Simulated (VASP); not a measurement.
A run of VASP 6.6.1:

File POSCAR:

```
Eu
1.0
    0.0000000000      2.6500000000      2.6500000000
    2.6500000000      0.0000000000      2.6500000000
    2.6500000000      2.6500000000      0.0000000000
Eu
1
Direct
    0.0000000000      0.0000000000      0.0000000000
```

INCAR.step1

```
SYSTEM = Eu
ALGO = Normal
EDIFF = 1E-5
ENCUT = 800
GGA = PE
GGA_COMPAT = .FALSE.
ISMEAR = 0
LASPH = .TRUE.
LCHARG = .FALSE.
LMAXMIX = 6
LREAL = .FALSE.
LWAVE = .TRUE.
NBANDS = 14
NELM = 200
PREC = Accurate
SIGMA = 0.05
```

Contents of INCAR.step2:

```
SYSTEM = Eu
ALGO = Normal
EDIFF = 1E-6
ENCUT = 800
GGA_COMPAT = .FALSE.
ISIF = 2
ISMEAR = 0
ISTART = 1
LASPH = .TRUE.
LCHARG = .FALSE.
LMAXMIX = 6
LMIXTAU = .TRUE.
LREAL = .FALSE.
LWAVE = .FALSE.
METAGGA = R2SCAN
NBANDS = 14
NELM = 200
PREC = Accurate
SIGMA = 0.05
```

Contents of KPOINTS:

```
k-points
0
G
  4 4 4
  0 0 0
```

Potentials or basis: VASP PAW PBE potentials, release 64 (Eu).

Command:

```sh
$ cat potpaw_PBE.64/Eu/POTCAR > POTCAR
$ cp INCAR.step1 INCAR
$ mpirun -np 1 vasp_std > vasp.out
$ cp INCAR.step2 INCAR
$ mpirun -np 1 vasp_std > vasp.out
```

Hardware: 1 thread of Intel Xeon 8481C, with other jobs on the host.

**Question.** Estimate the wall time of this run.

**Answer.** Wall time 2.1 min on 1 thread of Intel Xeon 8481C, with other jobs on the host, peak memory 0.24 GiB. Counts: k points 8.
